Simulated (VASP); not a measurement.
# GaN (P1) in VASP: single point with PBE

Aim: the single point of GaN with PBE.

Everything below comes from runs of VASP 6.6.1. Logs are shortened: lines on timing, memory, paths and dates and some standing lists are left out, and cuts for length are marked.

## Step 1: The cell of the first run

The typed cell holds 8 atoms: a = 3.218 Å, b = 3.218 Å, c = 10.486 Å, α = 90.00°, β = 90.00°, γ = 120.00°.

## Step 2: Single point, PBE

The input, INCAR:

```
SYSTEM = GaN
  ALGO = Normal
  EDIFF = 1E-6
  ENCUT = 520
  GGA = PE
  ISIF = 2
  ISMEAR = 0
  LASPH = .True.
  LCHARG = .True.
  LELF = .True.
  LREAL = .False.
  LVHAR = .True.
  LWAVE = .False.
  NBANDS = 46
  NELM = 60
  PREC = Accurate
  SIGMA = 0.05
```

The input, KPOINTS:

```
k-points
0
Gamma
  12 12 2
  0 0 0
```

The input, POSCAR:

```
GaN
1.0
    3.2184289164      0.0000000000      0.0000000000
   -1.6092144582      2.7872412019      0.0000000000
    0.0000000000      0.0000000000     10.4860609404
Ga N
4 4
Direct
    0.0775928255      0.5385854007      0.5053292035
    0.5890738412      0.7947479327      0.9938024839
    0.5744390515      0.1532473025      0.1696768276
    0.7588942819      0.5134193642      0.8294548598
    0.5369022506      0.7175105171      0.2254330480
    0.1297644161      0.6158228162      0.6504352646
    0.5538349748      0.2750410658      0.4204521830
    0.7794983585      0.3916256008      0.9554161296
```

Potentials or basis: VASP PAW PBE potentials, release 64 (Ga_d, N).

Started as:

```sh
> cat potpaw_PBE.64/Ga_d/POTCAR potpaw_PBE.64/N/POTCAR > POTCAR
> mpirun -np 1 vasp_std > vasp.out
```

OUTCAR:

```text
SYSTEM = GaN
   EDIFF = 1E-6
   ENCUT = 520
   GGA = PE
   ISIF = 2
   ISMEAR = 0
   LASPH = .True.
   LREAL = .False.
   NELM = 60
   PREC = Accurate

 ion  position               nearest neighbor table
   1  0.078  0.539  0.505-   6 1.54   7 1.71   7 2.26   7 2.27
   2  0.589  0.795  0.994-   8 1.74   8 1.75   4 2.14   3 2.19   8 2.29   4 2.71   3 2.75   4 2.92

   3  0.574  0.153  0.170-   5 1.47   5 1.97   2 2.19   2 2.75
   4  0.759  0.513  0.829-   8 1.39   2 2.14   6 2.16   2 2.71   2 2.92
   5  0.537  0.718  0.225-   3 1.47   3 1.97
   6  0.130  0.616  0.650-   1 1.54   4 2.16
   7  0.554  0.275  0.420-   1 1.71   1 2.26   1 2.27
   8  0.779  0.392  0.955-   4 1.39   2 1.74   2 1.75   2 2.29

  LATTYP: Found a hexagonal cell.
 ALAT       =     3.2184289164
 C/A-ratio  =     3.2581303527

  Lattice vectors:

 A1 = (   3.2184289164,   0.0000000000,   0.0000000000)
 A2 = (  -1.6092144582,   2.7872412019,   0.0000000000)
 A3 = (   0.0000000000,   0.0000000000,  10.4860609404)

Analysis of symmetry for initial positions (statically):
=====================================================================
 Subroutine PRICEL returns:
 Original cell was already a primitive cell.

 Routine SETGRP: Setting up the symmetry group for a
 hexagonal supercell.

 Subroutine GETGRP returns: Found  1 space group operations
 (whereof  1 operations were pure point group operations)
 out of a pool of 24 trial point group operations.

The static configuration has the point symmetry C_1 .

Analysis of symmetry for dynamics (positions and initial velocities):
=====================================================================
 Subroutine PRICEL returns:
 Original cell was already a primitive cell.

 Routine SETGRP: Setting up the symmetry group for a
 hexagonal supercell.

 Subroutine GETGRP returns: Found  1 space group operations
 (whereof  1 operations were pure point group operations)
 out of a pool of 24 trial point group operations.

The dynamic configuration has the point symmetry C_1 .

 Subroutine INISYM returns: Found  1 space group operations
 (whereof  1 operations are pure point group operations),
 and found     1 'primitive' translations

----------------------------------------------------------------------------------------

                                     Primitive cell

  volume of cell :      94.0656

  direct lattice vectors                    reciprocal lattice vectors
[... 104 lines left out ...]
   NFREE  =      0    steps in history (QN), initial steepest desc. (CG)
   ISIF   =      2    stress and relaxation
   ISYM   =      2    0-nonsym 1-usesym 2-fastsym
   POTIM  = 0.5000    time-step for ionic-motion
   TEBEG  =    0.0;   TEEND  =   0.0 temperature during run
   PSTRESS=    0.0 pullay stress
   NELECT =      72.0000    total number of electrons
   NUPDOWN=      -1.0000    fix difference up-down
   EMIN   =  10.00;   EMAX   =-10.00  energy-range for DOS
   EFERMI =   0.00;   METHOD = LEGACY
   ISMEAR =     0;   SIGMA  =   0.05  broadening in eV -4-tet -1-fermi 0-gaus
   EFERMI_NEDOS =   21; number of points for ismear=-14 and -15
   IALGO  =     38    algorithm
   IMIX   =      4    mixing-type and parameters
     AMIX     =   0.40;   BMIX     =  1.00
     AMIX_MAG =   1.60;   BMIX_MAG =  1.00
  volume/ion in A,a.u.               =      11.76        79.35
  Fermi-wavevector in a.u.,A,eV,Ry     =   1.497529  2.829920 30.512351  2.242595
  Thomas-Fermi vector in A             =   2.609406
   LORBIT       =      0    0 simple, 1 ext, 2 COOP (PROOUT), +10 PAW based schemes
   GGA     = PE    functional components
   LHFCALC =     F    Hartree Fock is set to
   AEXX    =    0.0000 exact exchange contribution
   IVDW    =     0    specifies the selected vdW correction
   LEPSILON=     F    determine dielectric tensor
   LRPA    =     F    only Hartree local field effects (RPA)
 non-spin polarized calculation
 Gauss-broadening in eV      SIGMA  =   0.05
  energy-cutoff  :      520.00
  volume of cell :       94.07
 maximum number of plane-waves:      2568
   NGX = 11   NGY = 11   NGZ = 39

 number of electron      71.9999982 magnetization

 Free energy of the ion-electron system (eV)
  ---------------------------------------------------
  ext. energy  EPLUGINS =         0.00000000
  ---------------------------------------------------
  free energy    TOTEN  =       -24.59748061 eV

  energy without entropy =      -24.59182025  energy(sigma->0) =      -24.59465043

 E-fermi :   6.0984     XC(G=0): -11.4965

 val. band max:        6.0971208631   @ k =  -0.0833   0.1667   0.0000
 cond. band min:       6.0999080757   @ k =   0.3333   0.0833   0.0000
 fundamental gap:      0.0027872126
 Fermi energy:         6.0984264307

 k-point     1 :       0.0000    0.0000    0.0000
  band No.  band energies     occupation
      1     -16.3735      2.00000
      2     -13.1316      2.00000
      3     -11.9549      2.00000
      4     -11.5416      2.00000
      5     -11.3134      2.00000
      6     -11.0502      2.00000
[... 1165 lines left out ...]
     45      13.8315      0.00000
     46      14.1847      0.00000

 [... further k-points ...]

------------------------ aborting loop because EDIFF is reached ----------------------------------------

  FORCE on cell =-STRESS in cart. coord.  units (eV):
  Direction    XX          YY          ZZ          XY          YZ          ZX
  --------------------------------------------------------------------------------------
  -------------------------------------------------------------------------------------
  Total       18.7383409     39.4322722     71.3561915    -15.4948128    -11.2010095     11.7359669
  in kB      319.1617715    671.6322374   1215.3780618   -263.9162081   -190.7817793    199.8934698
  external PRESSURE =     735.3906902 kB  Pullay stress =       0.0000000 kB

 VOLUME and BASIS-vectors are now :
 -----------------------------------------------------------------------------
  energy-cutoff  :      520.00
  volume of cell :       94.07
      direct lattice vectors                 reciprocal lattice vectors
     3.218428916  0.000000000  0.000000000     0.310710606  0.179388852  0.000000000
    -1.609214458  2.787241202  0.000000000     0.000000000  0.358777704  0.000000000
     0.000000000  0.000000000 10.486060940     0.000000000  0.000000000  0.095364695

 POSITION                                       TOTAL-FORCE (eV/Angst)
 -----------------------------------------------------------------------------------
     -0.61697      1.50117      5.29891         3.452002      0.570077    -10.668524
      0.61697      2.21515     10.42107        -3.461621     -1.275055      3.346349
      1.60218      0.42714      1.77924        -8.647167     16.952885      0.018733
      1.61625      1.43102      8.69771        -3.297067      6.419061    -37.486922
      0.57335      1.99987      2.36390         7.889821    -16.463498      4.637581
     -0.57335      1.71645      6.82050        -0.129424      1.301065     15.227652
      1.33988      0.76661      4.40889        -4.114920     -1.968593     -1.062698
      1.87855      1.09156     10.01855         8.308376     -5.535943     25.987830
 -----------------------------------------------------------------------------------
    total drift:                                0.000717      0.000760     -0.002291

  FREE ENERGIE OF THE ION-ELECTRON SYSTEM (eV)
  ---------------------------------------------------
  free  energy   TOTEN  =       -24.5974806105 eV

  energy  without entropy=      -24.5918202528  energy(sigma->0) =      -24.59465043
```

OSZICAR:

```text
N       E                     dE             d eps       ncg     rms          rms(c)
DAV:   1     0.842127240995E+03    0.84213E+03   -0.33003E+04 15226   0.293E+03
DAV:   2     0.129870349238E+03   -0.71226E+03   -0.67616E+03 14040   0.735E+02
DAV:   3    -0.232515265008E+02   -0.15312E+03   -0.14693E+03 16054   0.228E+02
DAV:   4    -0.361775065467E+02   -0.12926E+02   -0.12744E+02 15988   0.695E+01
DAV:   5    -0.367199719049E+02   -0.54247E+00   -0.54155E+00 17530   0.145E+01    0.194E+01
DAV:   6    -0.309749125404E+02    0.57451E+01   -0.16949E+02 23240   0.122E+02    0.163E+01
DAV:   7    -0.251589711319E+02    0.58159E+01   -0.69707E+01 21304   0.498E+01    0.686E+00
DAV:   8    -0.246959586279E+02    0.46301E+00   -0.70056E+00 15538   0.210E+01    0.409E+00
DAV:   9    -0.246412019950E+02    0.54757E-01   -0.10380E+00 17984   0.950E+00    0.235E+00
DAV:  10    -0.247190185769E+02   -0.77817E-01   -0.18490E+00 17254   0.574E+00    0.285E+00
DAV:  11    -0.245971538415E+02    0.12186E+00   -0.67351E-01 19478   0.388E+00    0.535E-01
DAV:  12    -0.245969292996E+02    0.22454E-03   -0.47731E-02 18276   0.205E+00    0.310E-01
DAV:  13    -0.245973459009E+02   -0.41660E-03   -0.94375E-03 16260   0.938E-01    0.174E-01
DAV:  14    -0.245974900195E+02   -0.14412E-03   -0.15447E-03 16664   0.769E-01    0.828E-02
DAV:  15    -0.245974664126E+02    0.23607E-04   -0.74056E-04 18890   0.571E-01    0.250E-02
DAV:  16    -0.245974782395E+02   -0.11827E-04   -0.17887E-04 16860   0.898E-02    0.121E-02
DAV:  17    -0.245974798600E+02   -0.16205E-05   -0.16367E-05 18618   0.358E-02    0.643E-03
DAV:  18    -0.245974806105E+02   -0.75056E-06   -0.27801E-06 10528   0.268E-02
   1 F= -.24597481E+02 E0= -.24594650E+02  d E =-.566036E-02
```

It took 9.7 min on 1 thread of Intel Xeon Platinum 8488C (Sapphire Rapids), shared host; peak memory 0.53 GiB.

What came out:

* Free energy: -24.5975 eV
* Pressure: 73.5 GPa
* Largest force: 38.175 eV/Å
* Band gap on the k mesh: zero (band 36 reaches 6.43 eV, above the bottom of band 37 at 5.87 eV)

Forces on the atoms (eV/Å):
```
Ga    3.452   0.570 -10.669
Ga   -3.462  -1.275   3.346
Ga   -8.647  16.953   0.019
Ga   -3.297   6.419 -37.487
N     7.890 -16.463   4.638
N    -0.129   1.301  15.228
N    -4.115  -1.969  -1.063
N     8.308  -5.536  25.988
```

Levels at points of the mesh, in eV from the Fermi level:
```csv
k point,band 34,band 35,band 36,band 37,band 38,band 39
"(0.00, 0.00, 0.00)",-0.62,-0.01,0.31,0.36,1.31,2.01
"(0.50, 0.00, 0.00)",-1.62,-1.39,-0.58,0.09,0.42,1.99
"(0.00, 0.50, 0.00)",-1.93,-1.18,-0.19,-0.14,0.39,1.42
"(0.50, 0.50, 0.00)",-1.72,-1.05,-0.36,-0.01,0.34,1.82
"(0.00, 0.00, 0.50)",-0.28,0.00,0.33,0.37,1.13,2.14
"(0.50, 0.00, 0.50)",-1.59,-1.45,-0.63,0.11,0.63,1.52
"(0.00, 0.50, 0.50)",-1.67,-0.81,-0.56,-0.23,0.00,1.77
"(0.50, 0.50, 0.50)",-1.51,-1.25,-0.47,-0.12,0.32,1.88
```

Caveat: forces of over 1 eV/Å act on the atoms, so gaps and moduli don't describe the material at rest.
